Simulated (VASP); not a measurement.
A run of VASP 6.6.1 is set up as follows.

The input INCAR:

```
PREC     = Accurate       # precision mode
ENCUT    = 420            # plane-wave cutoff, eV
EDIFF    = 1E-6           # SCF threshold, eV
ISMEAR   = 0              # smearing method
SIGMA    = 0.04           # smearing width, eV
LREAL    = F              # projectors in reciprocal space
LASPH    = T              # aspherical terms in the spheres
NELM     = 120            # most SCF steps
ALGO     = Normal         # electronic algorithm
ISIF     = 2              # what is computed and relaxed
LWAVE    = F              # write WAVECAR
LCHARG   = F              # write CHGCAR
LDIPOL   = T            
IDIPOL   = 3            
DIPOL    = 0.5 0.5 0.653
GGA      = PE             # functional
IVDW     = 12             # dispersion correction
NBANDS   = 26             # bands
GGA_COMPAT= F            
NELMDL   = -8
```

The input KPOINTS:

```
Automatic mesh
0
Gamma
  6 6 1
```

Contents of POSCAR:

```
BAs
1.0
    0.0000000000      6.8165470362      0.0000000000
   -5.9033028995     -3.4082735181      0.0000000000
    0.0000000000      0.0000000000     20.9800000000
B As
4 4
Direct
    0.1666666667      0.3333333333      0.6531712808
    0.1667527188      0.8333501975      0.6532037728
    0.6666996852      0.3333086276      0.6535141161
    0.6666798123      0.8332632084      0.6531839301
    0.3335451883      0.1661041621      0.6527792813
    0.3333558722      0.6666513017      0.6510577531
    0.8339026212      0.1673498097      0.6527458388
    0.8326578687      0.6664810239      0.6527709791
```

Potentials or basis: VASP PAW PBE potentials, release 64 (B, As).

Launch:

```sh
$ cat potpaw_PBE.64/B/POTCAR potpaw_PBE.64/As/POTCAR > POTCAR
$ mpirun -np 1 vasp_std > vasp.out
```

Q: What does it give for the band gap on the k mesh?

A: 0.77 eV.

Q: Predict the largest force.

A: 0.106 eV/Å.

Forces on the atoms (eV/Å):
```
B    0.001  0.080 -0.018
B    0.069 -0.041 -0.021
B   -0.001  0.000 -0.037
B   -0.068 -0.040 -0.019
As  -0.071 -0.077  0.013
As   0.001  0.002  0.055
As   0.099 -0.023  0.014
As  -0.029  0.098  0.013
```

Caveat: semilocal functionals underestimate gaps, and a narrow one can read as zero.

The PBE+D3(BJ) single point behind this (8 atoms in its input) needed 13 min (wall time) on one MPI rank of virtual AMD Turin. The host was shared with other jobs, which can slow a run.
